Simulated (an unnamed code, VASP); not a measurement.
# W: VASP beside the unnamed code

```xyz
4
Lattice="2.8228 0.0000 0.0000 -1.4114 2.4447 0.0000 0.0000 0.0000 9.9457" Properties=species:S:1:pos:R:3 pbc="T T T"
W     0.0000    0.0000    9.9457
W     0.0000    0.0000    4.9729
W     0.0000    1.6298    2.4864
W     1.4114    0.8149    7.4593
```

Alike in both runs: task single point; functional PBE; k mesh 15 × 15 × 4; occupations fermi-dirac, width 0.1 eV; no spin polarisation.

|  | VASP | unnamed code |
| --- | --- | --- |
| version | VASP 6.6.1 | unnamed code |
| potentials or method | VASP PAW PBE potentials, release 64 (W_sv) | plane waves (420 eV) with PAW, scalar-relativistic |
| plane-wave cutoff (eV) | 520 | 420 |
| valence electrons in the cell | 56 | 56 |

|  | VASP | unnamed code | unnamed code less VASP |
| --- | --- | --- | --- |
| pressure (GPa) | -9.9 | -10.2 | -0.33 |
| traceless stress, the component that is largest in VASP (GPa) | 0.79 | 0.86 | +0.064 |

Spin-orbit coupling is off throughout.

Run times:

- unnamed code: 11 s of wall time on 1 thread of an Intel Xeon Platinum 8259CL (Skylake/Cascade Lake), started by `dft run input.yaml --threads 1 --pin off --max-ram 3584MiB --backend cpu --events-out ev --progress --plain --runs-dir out`.

Each time is that of a single run on a host shared with other jobs, which can slow it. A run may also have computed things that aren't shown. The unnamed code was a development build. These times show the scale of the cost.
